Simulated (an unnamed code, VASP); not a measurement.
# HfSi2: VASP beside the unnamed code

```xyz
6
Lattice="1.8281 -7.2938 0.0000 1.8281 7.2938 0.0000 0.0000 0.0000 3.6423" Properties=species:S:1:pos:R:3 pbc="T T T"
Hf    1.8281   -5.7513    0.9106
Hf    1.8281    5.7513    2.7317
Si    1.8281   -0.7750    0.9106
Si    1.8281    0.7750    2.7317
Si    1.8281    3.6431    0.9106
Si    1.8281   -3.6431    2.7317
```

Alike in both runs: task single point; functional r2SCAN; k mesh 10 × 10 × 10; occupations gaussian, width 0.1 eV; no spin polarisation.

|  | VASP | unnamed code |
| --- | --- | --- |
| version | VASP 6.6.1 | unnamed code |
| potentials or method | VASP PAW PBE potentials, release 64 (Hf_pv, Si) | scalar-relativistic, plane waves, PAW |
| plane-wave cutoff (eV) | 550 | 500 |
| valence electrons in the cell | 36 | 68 |

VASP gave:

| Property | Result |
| --- | --- |
| gap on the k mesh at the Fermi level (eV) | none |
| pressure (GPa) | -0.1 |
| traceless stress, the component that is largest in VASP (GPa) | -0.11 |
| rms of the force components (eV/Å) | 0.009 |

Problem. What did the unnamed code give for the same quantities?

Solution. gap on the k mesh at the Fermi level (eV): none; pressure (GPa): 0.0; traceless stress, the component that is largest in VASP (GPa): -0.02; rms of the force components (eV/Å): 0.002.

VASP's potentials were made for PBE, not for r2SCAN. Atom by atom the forces differ by 0.008 eV/Å (rms over components). A gap of «none» marks a metal or a gap that the smearing closes. VASP's potentials hold 36 valence electrons a cell and the unnamed code's 68, so a difference there can come from the potentials and not from the codes.

Spin-orbit coupling is off throughout.

Run times:

|  | VASP | unnamed code |
| --- | --- | --- |
| wall time | not given | 150 s |
| run on | 1 core | 2 threads |
| processor | virtual AMD Turin | AMD EPYC 7R43 (Zen 3) |
| launch command | `mpirun -np 1 vasp_std > vasp.out` | `dft run input.yaml --threads 2 --pin off --max-ram 5120MiB --backend cpu --events-out ev --progress --plain --runs-dir out` |

Each time is that of a single run on a shared host, so it is rough. A time includes anything else that the run computed. The unnamed code was a development build.
